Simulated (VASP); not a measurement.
A run of VASP 6.6.1:

The input INCAR:

```
PREC     = Accurate       # precision mode
ENCUT    = 600            # plane-wave cutoff, eV
EDIFF    = 1E-6           # SCF threshold, eV
ISMEAR   = -1             # smearing method
SIGMA    = 0.1            # smearing width, eV
LREAL    = False          # projectors in reciprocal space
LASPH    = True           # aspherical terms in the spheres
NELM     = 60             # most SCF steps
ALGO     = Normal         # electronic algorithm
ISIF     = 3              # what is computed and relaxed
LWAVE    = False          # write WAVECAR
LCHARG   = False          # write CHGCAR
GGA      = RP             # functional
IBRION   = 2              # ionic algorithm
NSW      = 80             # ionic steps
EDIFFG   = -0.01          # ionic threshold
```

KPOINTS

```
regular mesh
0
Gamma
  11 11 3
```

The input POSCAR:

```
Sc
1.0
    3.2821872170      0.0000000000      0.0000000000
   -1.6410936085      2.8424575099      0.0000000000
    0.0000000000      0.0000000000     10.7196234508
Sc
4
Direct
    0.0000000000      0.0000000000      0.0000000000
    0.0000000000      0.0000000000      0.5000000000
    0.3333333333      0.6666666667      0.2500000000
    0.6666666667      0.3333333333      0.7500000000
```

Potentials or basis: VASP PAW PBE potentials, release 64 (Sc_sv).

The run is started by

```console
$ cat potpaw_PBE.64/Sc_sv/POTCAR > POTCAR
$ mpirun -np 1 vasp_std > vasp.out
```

Hardware: 1 thread of Intel(R) Xeon(R) 6975P-C (Granite Rapids) (shared host).

How long does it take, and how much memory?

Wall time 4 min on 1 thread of Intel(R) Xeon(R) 6975P-C (Granite Rapids) (shared host), peak memory 0.3 GiB. Counts: scf iterations 58, k points 32, ion steps 5.
